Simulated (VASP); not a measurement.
Input of a VASP 6.6.1 run:

File POSCAR:

```
SnSe2
1.0
    0.0000000000      3.4068553702      3.4068553702
    3.4068553702      0.0000000000      3.4068553702
    3.4068553702      3.4068553702      0.0000000000
Sn Se
1 2
Direct
    0.0000000000      0.0000000000      0.0000000000
    0.2500000000      0.2500000000      0.2500000000
    0.7500000000      0.7500000000      0.7500000000
```

File INCAR.step1:

```
SYSTEM = SnSe2
PREC = Accurate ; ENCUT = 520
EDIFF = 1E-5 ; ISMEAR = -1
SIGMA = 0.02 ; LREAL = .FALSE.
LASPH = .TRUE. ; NELM = 100
ALGO = Normal ; ISIF = 2
LWAVE = .TRUE. ; LCHARG = .FALSE.
GGA = PE ; NBANDS = 20
```

Contents of INCAR.step2:

```
SYSTEM = SnSe2
PREC = Accurate ; ENCUT = 520
EDIFF = 1E-6 ; ISMEAR = -1
SIGMA = 0.02 ; LREAL = .FALSE.
LASPH = .TRUE. ; NELM = 100
ALGO = Normal ; ISIF = 2
LWAVE = .FALSE. ; LCHARG = .FALSE.
GGA = PE ; LHFCALC = .TRUE.
AEXX = 0.35 ; HFSCREEN = 0.3
PRECFOCK = Normal ; ISTART = 1
NBANDS = 20
```

The input KPOINTS:

```
Automatic mesh
0
G
  4 4 4
  0 0 0
```

Potentials or basis: VASP PAW PBE potentials, release 64 (Sn_d, Se).

Launch:

```sh
$ cat potpaw_PBE.64/Sn_d/POTCAR potpaw_PBE.64/Se/POTCAR > POTCAR
$ cp INCAR.step1 INCAR
$ mpirun -np 1 vasp_std > vasp.out
$ cp INCAR.step2 INCAR
$ mpirun -np 1 vasp_std > vasp.out
```

(1) Estimate the band gap on the k mesh.

(2) What does it give for the pressure?

Answers

(1) zero (bands 13 and 14 overlap by 2.13 eV).

(2) -1.9 GPa.

Caveat: the k points lie up to 0.40 Å⁻¹ apart, too coarse for converged energies and pressures of a metal; the structure was generated, so it needn't be the stable form of SnSe2; the PAW data sets were made with another functional, which shifts forces and pressure a little; spin-orbit coupling is left out, which moves the levels of the heavy elements.

Run time: the VASP run behind this (3 atoms in its input) took 22 min of wall time on one MPI rank of AMD EPYC 7R13 (Zen 3). The host was shared, so the time is rough.
